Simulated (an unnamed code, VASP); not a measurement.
**Ge in VASP and in the unnamed code**

```xyz
2
Lattice="0.0000 2.8107 2.8107 2.8107 0.0000 2.8107 2.8107 2.8107 0.0000" Properties=species:S:1:pos:R:3 pbc="T T T"
Ge    2.7943    2.7943    2.8107
Ge    4.2325    4.2325    4.2161
```

Change from the starting cell: mode 4 frozen in at -0.016 Å and mode 5 at -0.016 Å (largest displacements).

Alike in both runs: task single point; functional LDA; k mesh 14 × 14 × 14; occupations gaussian, width 0.15 eV; no spin polarisation.

|  | VASP | unnamed code |
| --- | --- | --- |
| version | VASP 6.6.1 | unnamed code |
| potentials or method | VASP PAW LDA potentials, release 64 (Ge_d) | scalar-relativistic, plane waves, PAW |
| plane-wave cutoff (eV) | 520 | 420 |
| valence electrons in the cell | 28 | 28 |

|  | VASP | unnamed code | unnamed code less VASP |
| --- | --- | --- | --- |
| gap on the k mesh at the Fermi level (eV) | none | none | - |
| pressure (GPa) | 0.4 | 0.1 | -0.24 |
| traceless stress, the component that is largest in VASP (GPa) | -1.05 | -1.04 | +0.012 |
| rms of the force components (eV/Å) | 0.304 | 0.300 | -0.0036 |

The unnamed code warns that its potentials were made for another functional, while VASP's fit it. LDA's correlation is that of Perdew and Zunger in VASP and of Perdew and Wang (1992) in the unnamed code. Atom by atom the forces differ by 0.004 eV/Å (rms over components). A gap of «none» marks a metal or a gap that the smearing closes.

Time and hardware:

|  | VASP | unnamed code |
| --- | --- | --- |
| wall time | not given | 9 s |
| run on | 1 core | 1 thread |
| processor | Intel Xeon 8259CL | AMD EPYC 9R45 (Zen 5) |
| launch command | `mpirun -np 1 vasp_std > vasp.out` | `dft run input.yaml --threads 1 --pin off --max-ram 2048MiB --backend cpu --events-out ev --progress --plain --runs-dir out` |

Each run was timed once on a shared host, so it is rough. A run may also have computed things that aren't shown. The unnamed code was a development build.
